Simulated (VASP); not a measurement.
# AgCl (Fm-3m) in VASP: vibrations by perturbation theory with PBE

Aim: the vibrations by perturbation theory of AgCl with PBE.

Program: VASP 6.6.1. These are calculated values, not measurements. Logs are shortened: lines on timing, memory, paths and dates and some standing lists are left out, and cuts for length are marked.

### Step 1. The cell of the first run

Symmetry: Fm-3m, No. 225, cubic system. The conventional cell has a = 5.612 Å, b = 5.612 Å, c = 5.612 Å, α = 90.00°, β = 90.00°, γ = 90.00°. Within 3.7 Å of Ag (site symmetry m-3m) lie 6 Cl at 2.81 Å. Cl (site symmetry m-3m) has 6 Ag at 2.81 Å within 3.7 Å.

### Step 2. Vibrations by perturbation theory, PBE

Contents of INCAR:

```
  PREC = Accurate
  ENCUT = 520
  EDIFF = 1E-8
  ISMEAR = 0
  SIGMA = 0.01
  LREAL = False
  LASPH = True
  NELM = 100
  ALGO = Normal
  ISIF = 2
  LWAVE = False
  LCHARG = False
  GGA = PE
  IBRION = 8
  NSW = 1
  LEPSILON = True
```

Contents of KPOINTS:

```
regular mesh
0
Gamma
  8 8 8
```

Contents of POSCAR:

```
AgCl
1.0
    0.0000000000      2.8058942796      2.8058942796
    2.8058942796      0.0000000000      2.8058942796
    2.8058942796      2.8058942796      0.0000000000
Ag Cl
1 1
Direct
    0.0000000000      0.0000000000      0.0000000000
    0.5000000000      0.5000000000      0.5000000000
```

Potentials or basis: VASP PAW PBE potentials, release 64 (Ag, Cl).

Launch:

```
$ cat potpaw_PBE.64/Ag/POTCAR potpaw_PBE.64/Cl/POTCAR > POTCAR
$ mpirun -np 1 vasp_std > vasp.out
```

OUTCAR:

```text
PREC = Accurate
   ENCUT = 520
   EDIFF = 1E-8
   ISMEAR = 0
   LREAL = False
   LASPH = True
   NELM = 100
   ISIF = 2
   GGA = PE
   IBRION = 8
   NSW = 1
   LEPSILON = True

 ion  position               nearest neighbor table
   1  0.000  0.000  0.000-   2 2.81   2 2.81   2 2.81   2 2.81   2 2.81   2 2.81
   2  0.500  0.500  0.500-   1 2.81   1 2.81   1 2.81   1 2.81   1 2.81   1 2.81

  LATTYP: Found a face centered cubic cell.
 ALAT       =     5.6117885592

  Lattice vectors:

 A1 = (   0.0000000000,   2.8058942796,   2.8058942796)
 A2 = (   2.8058942796,   0.0000000000,   2.8058942796)
 A3 = (   2.8058942796,   2.8058942796,   0.0000000000)

Analysis of symmetry for initial positions (statically):
=====================================================================
 Subroutine PRICEL returns:
 Original cell was already a primitive cell.

 Routine SETGRP: Setting up the symmetry group for a
 face centered cubic supercell.

 Subroutine GETGRP returns: Found 48 space group operations
 (whereof 48 operations were pure point group operations)
 out of a pool of 48 trial point group operations.

The static configuration has the point symmetry O_h .

Analysis of symmetry for dynamics (positions and initial velocities):
=====================================================================
 Subroutine PRICEL returns:
 Original cell was already a primitive cell.

 Routine SETGRP: Setting up the symmetry group for a
 face centered cubic supercell.

 Subroutine GETGRP returns: Found 48 space group operations
 (whereof 48 operations were pure point group operations)
 out of a pool of 48 trial point group operations.

The dynamic configuration has the point symmetry O_h .

 Subroutine INISYM returns: Found 48 space group operations
 (whereof 48 operations are pure point group operations),
 and found     1 'primitive' translations

----------------------------------------------------------------------------------------

                                     Primitive cell

  volume of cell :      44.1819

  direct lattice vectors                    reciprocal lattice vectors
     0.000000000  2.805894280  2.805894280    -0.178196308  0.178196308  0.178196308
     2.805894280  0.000000000  2.805894280     0.178196308 -0.178196308  0.178196308
     2.805894280  2.805894280  0.000000000     0.178196308  0.178196308 -0.178196308

  length of vectors
     3.968133745  3.968133745  3.968133745     0.308645058  0.308645058  0.308645058

  position of ions in fractional coordinates (direct lattice)
     0.000000000  0.000000000  0.000000000
     0.500000000  0.500000000  0.500000000

  ion indices of the primitive-cell ions
   primitive index   ion index
                 1           1
                 2           2

----------------------------------------------------------------------------------------

 KPOINTS: regular mesh

Automatic generation of k-mesh.
 Grid dimensions read from file:
 generate k-points for:    8    8    8

[... 534 lines left out ...]
 ------------------------------------------------------

 Free energy of the ion-electron system (eV)
  ---------------------------------------------------
  ---------------------------------------------------
  free energy    TOTEN  =        -0.51028250 eV

  energy without entropy =       -0.51028250

------------------------ aborting loop because EDIFF is reached ----------------------------------------

--------------------------------------- Ionic step        2  -------------------------------------------

------------------------ aborting loop because EDIFF is reached ----------------------------------------

--------------------------------------- Ionic step        3  -------------------------------------------

------------------------ aborting loop because EDIFF is reached ----------------------------------------

 PIEZOELECTRIC TENSOR FIELD DIRECTION 3  (e Angst)
 -----------------------------------------------------------------------------
     0.00043  0.00000  0.00000           (  0.00001  0.00000  0.00000)
     0.00000  0.00043  0.00000           (  0.00000  0.00001  0.00000)
     0.00000  0.00000 -0.00204           (  0.00000  0.00000  0.00003)

 PIEZOELECTRIC TENSOR FIELD DIRECTION 3  (C/m^2)
 -----------------------------------------------------------------------------
     0.00016  0.00000  0.00000
     0.00000  0.00016  0.00000
     0.00000  0.00000 -0.00074

--------------------------------------- Ionic step        4  -------------------------------------------

------------------------ aborting loop because EDIFF is reached ----------------------------------------

[... ionic steps 5 to 6 ...]

--------------------------------------- Ionic step        7  -------------------------------------------

 Free energy of the ion-electron system (eV)
  ---------------------------------------------------
  ---------------------------------------------------
  free energy    TOTEN  =        -0.19117395 eV

  energy without entropy =       -0.19117395

------------------------ aborting loop because EDIFF is reached ----------------------------------------

 INTERNAL STRAIN TENSOR  FOR ION    2  DIRECTION 1   (eV/Angst):
 -----------------------------------------------------------------------------
     0.00836 -0.00000 -0.00000
    -0.00000  0.01290  0.00000
     0.00000  0.00000  0.01290

 MACROSCOPIC STATIC DIELECTRIC TENSOR (including local field effects in DFT)
 ------------------------------------------------------
           4.941684    -0.000000    -0.000000
          -0.000000     4.941684     0.000000
          -0.000000    -0.000000     4.941684
 ------------------------------------------------------

 PIEZOELECTRIC TENSOR (including local field effects)  for field in x, y, z        (e  Angst)
          XX          YY          ZZ          XY          YZ          ZX
  --------------------------------------------------------------------------------
  x     0.00000     0.00000     0.00000     0.00000     0.00000     0.00000
  y     0.00000     0.00000     0.00000     0.00000     0.00000     0.00000
  z     0.00000     0.00000     0.00000     0.00000     0.00000     0.00000

 PIEZOELECTRIC TENSOR (including local field effects)  for field in x, y, z        (C/m^2)
          XX          YY          ZZ          XY          YZ          ZX
  --------------------------------------------------------------------------------
  x     0.00000     0.00000     0.00000     0.00000     0.00000     0.00000
  y     0.00000     0.00000     0.00000     0.00000     0.00000     0.00000
  z     0.00000     0.00000     0.00000     0.00000     0.00000     0.00000

 BORN EFFECTIVE CHARGES (including local field effects) (in |e|, cummulative output)
 ---------------------------------------------------------------------------------
 ion    1
    1     1.45193     0.00000     0.00000
    2     0.00000     1.45193     0.00000
    3     0.00000     0.00000     1.45193
 ion    2
    1    -1.45193     0.00000     0.00000
    2     0.00000    -1.45193     0.00000
    3     0.00000     0.00000    -1.45193

 INTERNAL STRAIN TENSOR FOR ION    2 for displacements in x,y,z  (eV/Angst):
          X           Y           Z          XY          YZ          ZX
  --------------------------------------------------------------------------------
  x     0.00000     0.00000     0.00000     0.00000     0.00000     0.00000
  y     0.00000     0.00000     0.00000     0.00000     0.00000     0.00000
  z     0.00000     0.00000     0.00000     0.00000     0.00000     0.00000

 SECOND DERIVATIVES (NOT SYMMETRIZED)
 ------------------------------------
               1X          1Y          1Z          2X          2Y          2Z
  1X    -0.793427    0.000000    0.000000    0.793427    0.000000    0.000000
  1Y     0.000000   -0.793427    0.000000    0.000000    0.793427    0.000000
  1Z     0.000000    0.000000   -0.793427    0.000000    0.000000    0.793427
  2X     0.794250    0.000000    0.000000   -0.794250    0.000000    0.000000
  2Y     0.000000    0.794250    0.000000    0.000000   -0.794250    0.000000
  2Z     0.000000    0.000000    0.794250    0.000000    0.000000   -0.794250

 Eigenvectors and eigenvalues of the dynamical matrix
 ----------------------------------------------------

   1 f  =    2.696844 THz    16.944769 2PiTHz   89.957024 cm-1    11.153245 meV
             X         Y         Z           dx          dy          dz
      0.000000  0.000000  0.000000    -0.497167    0.000000    0.000000
      2.805894  2.805894  2.805894     0.867655    0.000000    0.000000
[... 21 lines left out ...]
   6 f/i=    0.000603 THz     0.003791 2PiTHz    0.020127 cm-1     0.002495 meV
             X         Y         Z           dx          dy          dz
      0.000000  0.000000  0.000000    -0.867655    0.000000    0.000000
      2.805894  2.805894  2.805894    -0.497167    0.000000    0.000000

--------------------------------------------------------------------------------------------------------

 MACROSCOPIC STATIC DIELECTRIC TENSOR IONIC CONTRIBUTION
 ------------------------------------------------------
          10.876347     0.000000     0.000000
           0.000000    10.876347     0.000000
           0.000000     0.000000    10.876347
 ------------------------------------------------------

 ELASTIC MODULI CONTR FROM IONIC RELAXATION (kBar)
 Direction    XX          YY          ZZ          XY          YZ          ZX
 --------------------------------------------------------------------------------
 XX           0.0000      0.0000      0.0000      0.0000      0.0000      0.0000
 YY           0.0000      0.0000      0.0000      0.0000      0.0000      0.0000
 ZZ           0.0000      0.0000      0.0000      0.0000      0.0000      0.0000
 XY           0.0000      0.0000      0.0000      0.0000      0.0000      0.0000
 YZ           0.0000      0.0000      0.0000      0.0000      0.0000      0.0000
 ZX           0.0000      0.0000      0.0000      0.0000      0.0000      0.0000
 --------------------------------------------------------------------------------

 PIEZOELECTRIC TENSOR IONIC CONTR  for field in x, y, z        (C/m^2)
          XX          YY          ZZ          XY          YZ          ZX
  --------------------------------------------------------------------------------
  x     0.00000     0.00000     0.00000     0.00000     0.00000     0.00000
  y     0.00000     0.00000     0.00000     0.00000     0.00000     0.00000
  z     0.00000     0.00000     0.00000     0.00000     0.00000     0.00000
```

Wall time 4.6 min (1 thread of Intel Xeon Platinum 8488C (Sapphire Rapids), shared host); peak memory 0.26 GiB.

Results:

| Item | Value |
| --- | --- |
| Electronic dielectric tensor (diagonal) | 4.94 |
| Born charges (mean of the diagonal) | Ag +1.45; Cl -1.45 e |
| Highest phonon frequency at Γ, LO-TO splitting left out | 90 cm⁻¹ |

Phonon frequencies in cm⁻¹ (negative: imaginary):
```
              q point     frequencies
(0.000, 0.000, 0.000)  0 0 0 90 90 90
```

Electronic dielectric tensor:
```
4.94 0.00 0.00
0.00 4.94 0.00
0.00 0.00 4.94
```

Born effective charge tensors (e):
atom 1, Ag
```
1.45 0.00 0.00
0.00 1.45 0.00
0.00 0.00 1.45
```
atom 2, Cl
```
-1.45  0.00  0.00
 0.00 -1.45  0.00
 0.00  0.00 -1.45
```
